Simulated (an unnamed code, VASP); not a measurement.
SnTe: VASP beside the unnamed code

```
Te Sn
1.0
     0.00000    3.15085    3.15085
     3.15085    0.00000    3.15085
     3.15085    3.15085    0.00000
Te Sn
1 1
Cartesian
  3.1509 3.1509 3.1509
  0.0000 0.0000 0.0000
```

Alike in both runs: task single point; functional PBE0; k mesh 6 × 6 × 6; occupations fermi-dirac, width 0.05 eV; no spin polarisation.

|  | VASP | unnamed code |
| --- | --- | --- |
| version | VASP 6.6.1 | unnamed code |
| potentials or method | VASP PAW PBE potentials, release 64 (Te, Sn_d), cutoff 520 eV | all-electron PAW datasets made for the crystal |

The unnamed code gave:

* gap on the k mesh at the Fermi level (eV): 0.61
* least direct gap on the mesh (eV): 0.61
* pressure (GPa): 1.6

Q: Estimate VASP's values.

A: gap on the k mesh at the Fermi level (eV): 0.60; least direct gap on the mesh (eV): 0.60; pressure (GPa): 1.3.

The unnamed code ran all-electron here, and VASP with PAW potentials.

Neither program's run includes spin-orbit coupling.

Run times:

|  | VASP | unnamed code |
| --- | --- | --- |
| wall time | not given | 128 s |
| run on | 2 cores (one MPI rank each) | 2 threads |
| processor | Intel Xeon Platinum 8488C (Sapphire Rapids) | Arm Neoverse V2 |
| launch command | `mpirun -np 2 vasp_std > vasp.out` | `dft run input.yaml --threads 2 --pin off --max-ram 8192MiB --backend cpu --events-out ev --progress --plain --runs-dir out` |

Each run was timed once on a shared host, so it is rough. A run may also have computed things that aren't shown. The unnamed code was a development build.
